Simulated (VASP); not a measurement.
# Ga14SnAs16 (a cell with a defect) in VASP: single point with HSE06

Aim: the single point of Ga14SnAs16 (a cell with a defect) with HSE06.

Program: VASP 6.6.1. These are calculated values, not measurements. Logs are shortened: lines on timing, memory, paths and dates and some standing lists are left out, and cuts for length are marked.

**1. The cell of the first run**

The cell holds a defect, 31 atoms: a = 9.812 Å, b = 9.812 Å, c = 9.812 Å, α = 109.47°, β = 109.47°, γ = 109.47°.

**2. Single point, HSE06**

File POSCAR:

```
Ga14SnAs16
1.0
   -5.6649742000      5.6649742000     -5.6649742000
    5.6649742000      5.6649742000      5.6649742000
    5.6649742000     -5.6649742000     -5.6649742000
Sn Ga As
1 14 16
Direct
    0.0366708000      0.0359749800      0.1466541700
    0.0073901200      0.2414686900      0.7425007800
    0.0076853700      0.4902898700      0.5150928400
    0.0089210500      0.7422340500      0.2728963200
    0.2416270600      0.0074392300      0.7424453200
    0.2638155600      0.5231293100      0.2567708900
    0.2528825400      0.7593171900     -0.0007867800
    0.4905202300      0.0073355500      0.5148464500
    0.5233587300      0.2637455600      0.2567924200
    0.5019623800      0.5017142600     -0.0130588400
    0.5004626300      0.7344626100      0.7507296400
    0.7429006000      0.0090792200      0.2731556900
    0.7595448600      0.2523307500     -0.0008046900
    0.7345186600      0.5002279500      0.7505500900
    0.7659417700      0.7657588500      0.5072101800
    0.0018255700      0.0016839200      0.7781193000
    0.0197661200      0.2404658100      0.4941663200
    0.0059131000      0.4906442300      0.2624393800
   -0.0005078600      0.7334051900      0.0148683100
    0.2404078800      0.0190664800      0.4936391000
    0.2609179100      0.2606736600      0.1450187200
    0.2529926200      0.5104596800     -0.0046159400
    0.2563379100      0.7611587000      0.7515625700
    0.4910915300      0.0058297200      0.2624053500
    0.5107308300      0.2527400400     -0.0046503600
    0.4639596400      0.4638002400      0.7140562200
    0.5130459400      0.7639449800      0.5136959400
    0.7341281700     -0.0008016200      0.0150385900
    0.7611398100      0.2560676900      0.7515694100
    0.7642292800      0.5128920200      0.5136724000
    0.7481423500      0.7479474300      0.2465690100
```

File INCAR.step1:

```
SYSTEM = Ga14SnAs16
  PREC = Accurate
  ENCUT = 400
  EDIFF = 1E-5
  ISMEAR = -1
  SIGMA = 0.01
  LREAL = Auto
  LASPH = .True.
  NELM = 120
  ALGO = Normal
  ISIF = 2
  LWAVE = .True.
  LCHARG = .False.
  GGA = PE
  NELECT = 278.0
  NBANDS = 159
  GGA_COMPAT = .False.
```

File INCAR.step2:

```
SYSTEM = Ga14SnAs16
  PREC = Accurate
  ENCUT = 400
  EDIFF = 1E-6
  ISMEAR = -1
  SIGMA = 0.01
  LREAL = Auto
  LASPH = .True.
  NELM = 120
  ALGO = Normal
  ISIF = 2
  LWAVE = .False.
  LCHARG = .False.
  GGA = PE
  LHFCALC = .True.
  HFSCREEN = 0.2079
  PRECFOCK = Fast
  ISTART = 1
  NELECT = 278.0
  NBANDS = 159
  GGA_COMPAT = .False.
```

File KPOINTS:

```
Automatic mesh
0
Gamma
  1 1 1
  0.25 0.25 0.25
```

Potentials or basis: VASP PAW PBE potentials, release 64 (Sn_d, Ga_d, As).

Run with:

```bash
$ cat potpaw_PBE.64/Sn_d/POTCAR potpaw_PBE.64/Ga_d/POTCAR potpaw_PBE.64/As/POTCAR > POTCAR
$ cp INCAR.step1 INCAR
$ mpirun -np 1 vasp_std > vasp.out
$ cp INCAR.step2 INCAR
$ mpirun -np 1 vasp_std > vasp.out
```

OUTCAR:

```text
SYSTEM = Ga14SnAs16
   PREC = Accurate
   ENCUT = 400
   EDIFF = 1E-6
   ISMEAR = -1
   LREAL = Auto
   LASPH = .True.
   NELM = 120
   ISIF = 2
   GGA = PE
   LHFCALC = .True.
   HFSCREEN = 0.2079
   PRECFOCK = Fast
   ISTART = 1
   NELECT = 278.0

 ion  position               nearest neighbor table
   1  0.037  0.036  0.147-  21 2.55  19 2.65  28 2.65
   2  0.007  0.241  0.743-  17 2.48  16 2.48  29 2.50  22 2.52
   3  0.008  0.490  0.515-  17 2.44  30 2.47  18 2.47  23 2.49
   4  0.009  0.742  0.273-  18 2.43  20 2.43  19 2.47  31 2.51
   5  0.242  0.007  0.742-  16 2.48  20 2.48  23 2.50  25 2.52
   6  0.264  0.523  0.257-  21 2.43  27 2.45  18 2.47  22 2.49
   7  0.253  0.759  0.999-  22 2.43  23 2.45  24 2.45  19 2.48
   8  0.491  0.007  0.515-  20 2.44  27 2.47  24 2.47  29 2.49
   9  0.523  0.264  0.257-  21 2.42  30 2.45  24 2.47  25 2.49
  10  0.502  0.502  0.987-  26 2.45  31 2.46  22 2.50  25 2.50
  11  0.500  0.734  0.751-  26 2.44  27 2.47  23 2.50  28 2.51
  12  0.743  0.009  0.273-  24 2.43  17 2.43  28 2.47  31 2.51
  13  0.760  0.252  0.999-  25 2.43  29 2.45  18 2.45  28 2.48
  14  0.735  0.500  0.751-  26 2.44  30 2.47  29 2.50  19 2.51
  15  0.766  0.766  0.507-  31 2.45  16 2.45  30 2.50  27 2.50
  16  0.002  0.002  0.778-  15 2.45   5 2.48   2 2.48
  17  0.020  0.240  0.494-  12 2.43   3 2.44   2 2.48
  18  0.006  0.491  0.262-   4 2.43  13 2.45   6 2.47   3 2.47
  19  0.999  0.733  0.015-   4 2.47   7 2.48  14 2.51   1 2.65
  20  0.240  0.019  0.494-   4 2.43   8 2.44   5 2.48
  21  0.261  0.261  0.145-   9 2.42   6 2.43   1 2.55
  22  0.253  0.510  0.995-   7 2.43   6 2.49  10 2.50   2 2.52
  23  0.256  0.761  0.752-   7 2.45   3 2.49  11 2.50   5 2.50
  24  0.491  0.006  0.262-  12 2.43   7 2.45   9 2.47   8 2.47
  25  0.511  0.253  0.995-  13 2.43   9 2.49  10 2.50   5 2.52
  26  0.464  0.464  0.714-  14 2.44  11 2.44  10 2.45
  27  0.513  0.764  0.514-   6 2.45   8 2.47  11 2.47  15 2.50
  28  0.734  0.999  0.015-  12 2.47  13 2.48  11 2.51   1 2.65
  29  0.761  0.256  0.752-  13 2.45   8 2.49   2 2.50  14 2.50
  30  0.764  0.513  0.514-   9 2.45   3 2.47  14 2.47  15 2.50
  31  0.748  0.748  0.247-  15 2.45  10 2.46   4 2.51  12 2.51

  LATTYP: Found a body centered cubic cell.
 ALAT       =    11.3299484000

  Lattice vectors:

 A1 = (  -5.6649742000,   5.6649742000,  -5.6649742000)
 A2 = (   5.6649742000,   5.6649742000,   5.6649742000)
 A3 = (   5.6649742000,  -5.6649742000,  -5.6649742000)

Analysis of symmetry for initial positions (statically):
=====================================================================
 Subroutine PRICEL returns:
 Original cell was already a primitive cell.

 Routine SETGRP: Setting up the symmetry group for a
 body centered cubic supercell.

 Subroutine GETGRP returns: Found  1 space group operations
 (whereof  1 operations were pure point group operations)
 out of a pool of 48 trial point group operations.

The static configuration has the point symmetry C_1 .

Analysis of symmetry for dynamics (positions and initial velocities):
=====================================================================
 Subroutine PRICEL returns:
 Original cell was already a primitive cell.

 Routine SETGRP: Setting up the symmetry group for a
 body centered cubic supercell.

 Subroutine GETGRP returns: Found  1 space group operations
 (whereof  1 operations were pure point group operations)
 out of a pool of 48 trial point group operations.

The dynamic configuration has the point symmetry C_1 .

 Subroutine INISYM returns: Found  1 space group operations
 (whereof  1 operations are pure point group operations),
 and found     1 'primitive' translations

----------------------------------------------------------------------------------------

                                     Primitive cell

  volume of cell :     727.1999

  direct lattice vectors                    reciprocal lattice vectors
    -5.664974200  5.664974200 -5.664974200     0.000000000  0.088261655 -0.088261655
     5.664974200  5.664974200  5.664974200     0.088261655  0.088261655  0.000000000
     5.664974200 -5.664974200 -5.664974200     0.088261655  0.000000000 -0.088261655

  length of vectors
     9.812023138  9.812023138  9.812023138     0.124820830  0.124820830  0.124820830

  position of ions in fractional coordinates (direct lattice)
     0.036670800  0.035974980  0.146654170
     0.007390120  0.241468690  0.742500780
     0.007685370  0.490289870  0.515092840
     0.008921050  0.742234050  0.272896320
     0.241627060  0.007439230  0.742445320
     0.263815560  0.523129310  0.256770890
[... 23 lines left out ...]
     0.764229280  0.512892020  0.513672400
     0.748142350  0.747947430  0.246569010

  ion indices of the primitive-cell ions
   primitive index   ion index
                 1           1
                 2           2
                 3           3
                 4           4
                 5           5
                 6           6
[... 23 lines left out ...]
                30          30
                31          31

----------------------------------------------------------------------------------------

 KPOINTS: Automatic mesh

Automatic generation of k-mesh.
 Grid dimensions read from file:
 generate k-points for:    1    1    1

 Generating k-lattice:

  Cartesian coordinates                     Fractional coordinates (reciprocal lattice)
     0.000000000  0.088261655 -0.088261655     1.000000000  0.000000000  0.000000000
     0.088261655  0.088261655  0.000000000     0.000000000  1.000000000  0.000000000
     0.088261655  0.000000000 -0.088261655     0.000000000  0.000000000  1.000000000

  Length of vectors
     0.124820830  0.124820830  0.124820830

  Shift w.r.t. Gamma in fractional coordinates (k-lattice)
     0.250000000  0.250000000  0.250000000

 Subroutine IBZKPT returns following result:
 ===========================================

 Found      1 irreducible k-points:

 Following reciprocal coordinates:
            Coordinates               Weight
  0.250000  0.250000  0.250000      2.000000
   k-points           NKPTS =      1   k-points in BZ     NKDIM =      2   number of bands    NBANDS=    159
   number of dos      NEDOS =    301   number of ions     NIONS =     31
   total plane-waves  NPLWV = 262144
   dimension x,y,z NGX =    64 NGY =   64 NGZ =   64
   dimension x,y,z NGXF=   128 NGYF=  128 NGZF=  128
   ions per type =               1  14  16
   NGX,Y,Z   is equivalent  to a cutoff of  10.84, 10.84, 10.84 a.u.
   NGXF,Y,Z  is equivalent  to a cutoff of  21.69, 21.69, 21.69 a.u.
 SYSTEM =  Ga14SnAs16
   PREC   = accura    normal or accurate (medium, high low for compatibility)
   ISTART =      1    job   : 0-new  1-cont  2-samecut
   ICHARG =      0    charge: 1-file 2-atom 10-const
   ISPIN  =      1    spin polarized calculation?
   LNONCOLLINEAR =      F non collinear calculations
   LSORBIT =      F    spin-orbit coupling
   LASPH  =      T    aspherical Exc in radial PAW
   ENCUT  =  400.0 eV  29.40 Ry    5.42 a.u.  16.00 16.00 16.00*2*pi/ulx,y,z
   NELM   =    120;   NELMIN=  2; NELMDL=  0     # of ELM steps
   EDIFF  = 0.1E-05   stopping-criterion for ELM
   LREAL  =      T    real-space projection
   EDIFFG = 0.1E-04   stopping-criterion for IOM
   NSW    =      0    number of steps for IOM
   IBRION =     -1    ionic relax: 0-MD 1-quasi-New 2-CG
   NFREE  =      0    steps in history (QN), initial steepest desc. (CG)
   ISIF   =      2    stress and relaxation
   ISYM   =      3    0-nonsym 1-usesym 2-fastsym
   POTIM  = 0.5000    time-step for ionic-motion
   TEBEG  =    0.0;   TEEND  =   0.0 temperature during run
   PSTRESS=    0.0 pullay stress
   NELECT =     278.0000    total number of electrons
   NUPDOWN=      -1.0000    fix difference up-down
   EMIN   =  10.00;   EMAX   =-10.00  energy-range for DOS
   EFERMI =   0.00;   METHOD = LEGACY
   ISMEAR =    -1;   SIGMA  =   0.01  broadening in eV -4-tet -1-fermi 0-gaus
   EFERMI_NEDOS =   21; number of points for ismear=-14 and -15
   IALGO  =     38    algorithm
   IMIX   =      1    mixing-type and parameters
     AMIX     =   0.40;   BMIX     =  1.00
     AMIX_MAG =   1.60;   BMIX_MAG =  1.00
  volume/ion in A,a.u.               =      23.46       158.30
  Fermi-wavevector in a.u.,A,eV,Ry     =   1.188152  2.245281 19.207400  1.411704
  Thomas-Fermi vector in A             =   2.324287
   LORBIT       =      0    0 simple, 1 ext, 2 COOP (PROOUT), +10 PAW based schemes
   GGA     = PE    functional components
   LHFCALC =     T    Hartree Fock is set to
   PRECFOCK=fast      Normal, Fast or Accurate (Low or Medium for compatibility)
   ENCUT4O =  -1.0   cutoff for four orbital integrals eV
   NKREDX  =     1    reduce k-point grid by
   NKREDY  =     1    reduce k-point grid by
   NKREDZ  =     1    reduce k-point grid by
   AEXX    =    0.2500 exact exchange contribution
   HFSCREEN=    0.2079 screening length (either q_TF or 0.3 A-1)
   HFSCREENC=   0.2079 screening length for correlation (either q_TF or 0.3 A-1)
   ENCUTFOCK=  -1.0 apply spherical cutoff to Coloumb kernel
   IVDW    =     0    specifies the selected vdW correction
   LEPSILON=     F    determine dielectric tensor
   LRPA    =     F    only Hartree local field effects (RPA)
 non-spin polarized calculation
  energy-cutoff  :      400.00
  volume of cell :      727.20
 maximum number of plane-waves:     13172
 NGX is ok and might be reduce to    64
  NGX = 36; NGY = 36; NGZ = 36

 number of electron     278.0000059 magnetization

 Free energy of the ion-electron system (eV)
  ---------------------------------------------------
  ext. energy  EPLUGINS =         0.00000000
  ---------------------------------------------------
  free energy    TOTEN  =      -140.49121462 eV

  energy without entropy =     -140.49121462  energy(sigma->0) =     -140.49121462

 E-fermi :   3.7233     XC(G=0):  -7.9281

 val. band max:        3.4631666971   @ k =   0.2500   0.2500   0.2500
 cond. band min:       4.2910301782   @ k =   0.2500   0.2500   0.2500
 fundamental gap:      0.8278634811
 Fermi energy:         3.7233247567

 k-point     1 :       0.2500    0.2500    0.2500
  band No.  band energies     occupation
      1     -20.6602      2.00000
      2     -20.6278      2.00000
      3     -20.6263      2.00000
      4     -20.5422      2.00000
      5     -20.5205      2.00000
      6     -14.0988      2.00000
[... 143 lines left out ...]
    150       6.3342      0.00000
    151       6.3860      0.00000
 [bands above 151 left out]

------------------------ aborting loop because EDIFF is reached ----------------------------------------

  FORCE on cell =-STRESS in cart. coord.  units (eV):
  Direction    XX          YY          ZZ          XY          YZ          ZX
  --------------------------------------------------------------------------------------
  -------------------------------------------------------------------------------------
  Total       16.5458838     21.5592527     16.4589635      0.2592421     -0.2579039      2.2024672
  in kB       36.4541312     47.4996582     36.2626272      0.5711659     -0.5682176      4.8525077
  external PRESSURE =      40.0721389 kB  Pullay stress =       0.0000000 kB

 VOLUME and BASIS-vectors are now :
 -----------------------------------------------------------------------------
  energy-cutoff  :      400.00
  volume of cell :      727.20
      direct lattice vectors                 reciprocal lattice vectors
    -5.664974200  5.664974200 -5.664974200     0.000000000  0.088261655 -0.088261655
     5.664974200  5.664974200  5.664974200     0.088261655  0.088261655  0.000000000
     5.664974200 -5.664974200 -5.664974200     0.088261655  0.000000000 -0.088261655

 POSITION                                       TOTAL-FORCE (eV/Angst)
 -----------------------------------------------------------------------------------
      0.82685     -0.41926     -0.83473        -0.192860      0.192591      0.198097
      5.53230     -2.79647     -2.88020        -0.007432     -0.021155     -0.056317
      5.65193     -0.09697     -0.18405        -0.013054      0.012521      0.020645
      5.70015      2.70932      2.60825         0.010544      0.027211     -0.009506
      2.87927     -2.79498     -5.53260         0.055402     -0.024132      0.007228
      2.92361      3.00342      0.01441        -0.039265     -0.025978     -0.026022
[... 23 lines left out ...]
      1.48612      4.32492     -4.33376        -0.056996     -0.039762      0.032880
      1.39570      7.07850     -1.39791         0.020359      0.016861     -0.017897
 -----------------------------------------------------------------------------------
    total drift:                               -0.033874     -0.008431      0.010497

  FREE ENERGIE OF THE ION-ELECTRON SYSTEM (eV)
  ---------------------------------------------------
  free  energy   TOTEN  =      -140.4912146232 eV

  energy  without entropy=     -140.4912146232  energy(sigma->0) =     -140.49121462
```

Wall time 51 min (1 thread of Intel Xeon 8259CL, shared host); peak memory 0.84 GiB.

What came out:

| Quantity | Value |
| --- | --- |
| Free energy | -140.4912 eV |
| Largest force | 0.346 eV/Å |

Forces in eV/Å, atoms in the order of the input:
```
Sn  -0.193  0.193  0.198
Ga  -0.007 -0.021 -0.056
Ga  -0.013  0.013  0.021
Ga   0.011  0.027 -0.010
Ga   0.055 -0.024  0.007
Ga  -0.039 -0.026 -0.026
Ga  -0.030  0.030 -0.017
Ga  -0.017  0.011  0.015
Ga   0.022 -0.026  0.037
Ga  -0.011 -0.024  0.012
Ga  -0.023 -0.038 -0.011
Ga   0.007  0.024 -0.013
Ga   0.023  0.033  0.034
Ga   0.010 -0.039  0.018
Ga   0.049  0.001 -0.049
As  -0.239  0.075  0.238
As   0.121 -0.142  0.156
As  -0.005  0.059  0.040
As   0.155  0.043 -0.001
As  -0.151 -0.138 -0.120
As   0.176 -0.186 -0.172
As   0.009  0.004 -0.022
As  -0.031 -0.062 -0.046
As  -0.039  0.062  0.005
As   0.023  0.006 -0.009
As   0.168  0.228 -0.166
As  -0.033 -0.040  0.055
As  -0.009  0.040 -0.164
As   0.048 -0.059  0.034
As  -0.057 -0.040  0.033
As   0.020  0.017 -0.018
```

Levels at points of the mesh, in eV from the Fermi level:
```
           k point  band 137  band 138  band 139  band 140  band 141  band 142
(0.25, 0.25, 0.25)     -0.59     -0.44     -0.26      0.57      1.83      1.90
```

Caveat: the k points lie up to 0.78 Å⁻¹ apart; the cell carries a net charge on a neutralising background, which shifts energy and pressure; the cell is charged against a uniform background, so pressure and absolute levels hang on convention; the PAW data sets were made with another functional, which shifts forces and pressure a little; spin-orbit coupling is left out, which moves the levels of the heavy elements.
